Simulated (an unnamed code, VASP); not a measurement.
## One calculation of Hf4N, two programs

```
Hf N
1.0
    -2.24667    2.24667    4.59952
     2.24667   -2.24667    4.59952
     2.24667    2.24667   -4.59952
Hf N
4 1
Cartesian
  0.0000 0.0000 6.9792
  0.0000 2.2467 0.0000
  2.2467 0.0000 0.0000
  0.0000 0.0000 2.2198
  0.0000 0.0000 0.0000
```

Change from the starting cell: species swapped into the SnF4 type (I4/mmm, No. 139).

Alike in both runs: functional PBE; k mesh 12 × 12 × 12; occupations gaussian, width 0.1 eV; no spin polarisation.

The unnamed code relaxed the structure, and its values are those at the end. VASP's run is a single point on that final structure, the one shown.

```csv
,VASP,unnamed code
version,VASP 6.6.1,unnamed code
potentials or method,"VASP PAW PBE potentials, release 64 (Hf_pv, N)","scalar-relativistic, plane waves, PAW"
plane-wave cutoff (eV),520,420
valence electrons in the cell,45,109
```

```csv
,VASP,unnamed code,unnamed code less VASP
gap on the k mesh at the Fermi level (eV),none,none,-
pressure (GPa),-0.8,0.0,+0.83
rms of the force components (eV/Å),0.027,0.000,-0.0261
```

A gap of «none» marks a metal or a gap that the smearing closes. VASP's potentials hold 45 valence electrons a cell and the unnamed code's 109, so a difference there can come from the potentials and not from the codes.

Neither program's run includes spin-orbit coupling.

How long it took:

|  | unnamed code | VASP |
| --- | --- | --- |
| wall time | 151 s | not given |
| run on | 1 thread | 1 core |
| processor | Intel Xeon 6985P-C (Granite Rapids) | Intel Xeon 8259CL |
| launch command | `dft run input.yaml --threads 1 --pin off --max-ram 2560MiB --backend cpu --events-out ev --progress --plain --runs-dir out` | `mpirun -np 1 vasp_std > vasp.out` |

Each time is that of a single run on a host shared with other jobs, which can slow it. The unnamed code's time covers its whole relaxation, of 5 steps. The unnamed code was a development build. These times show the scale of the cost.
